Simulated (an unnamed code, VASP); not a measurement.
# Two plane-wave programs on AlGa3N4

```
CELL_PARAMETERS angstrom
4.39836 0.00000 0.00000
0.00000 4.48924 0.00000
0.00000 0.00000 4.48924
ATOMIC_POSITIONS crystal
Al 0.00000 0.00000 0.00000
Ga 0.50000 0.50000 0.00000
Ga 0.50000 0.00000 0.50000
Ga 0.00000 0.50000 0.50000
N 0.75551 0.75528 0.24472
N 0.75551 0.24472 0.75528
N 0.24449 0.75528 0.75528
N 0.24449 0.24472 0.24472
```

Alike in both runs: task single point; functional r2SCAN; k mesh 6 × 6 × 6; occupations gaussian, width 0.02 eV; no spin polarisation.

```csv
,VASP,unnamed code
version,VASP 6.6.1,unnamed code
potentials or method,"VASP PAW PBE potentials, release 64 (Al, Ga_d, N)","scalar-relativistic, plane waves, PAW"
plane-wave cutoff (eV),520,500
valence electrons in the cell,62,62
```

VASP gave:

| Quantity | Value |
| --- | --- |
| gap on the k mesh at the Fermi level (eV) | 2.79 |
| least direct gap on the mesh (eV) | 2.79 |
| pressure (GPa) | 1.6 |
| traceless stress, the component that is largest in VASP (GPa) | 1.81 |
| rms of the force components (eV/Å) | 0.033 |

**Question.** Which values does the unnamed code return?

**Answer.** gap on the k mesh at the Fermi level (eV): 2.79; least direct gap on the mesh (eV): 2.79; pressure (GPa): 0.9; traceless stress, the component that is largest in VASP (GPa): 1.74; rms of the force components (eV/Å): 0.000.

VASP's potentials were made for PBE, not for r2SCAN. Atom by atom the forces differ by 0.033 eV/Å (rms over components). The functional is the same, so the differences come from potentials, cutoffs and numerics.

Time and hardware:

|  | VASP | unnamed code |
| --- | --- | --- |
| wall time | not given | 78 s |
| run on | 1 core | 2 threads |
| processor | Intel Xeon Platinum 8259CL (Skylake/Cascade Lake) | AMD EPYC (Zen 3) |
| launch command | `mpirun -np 1 vasp_std > vasp.out` | `dft run input.yaml --threads 2 --pin off --max-ram 5120MiB --backend cpu --events-out ev --progress --plain --runs-dir out` |

Each run was timed once on a host shared with other jobs, which can slow it. A run may also have computed things that aren't shown. The unnamed code was a development build. These times show the scale of the cost.
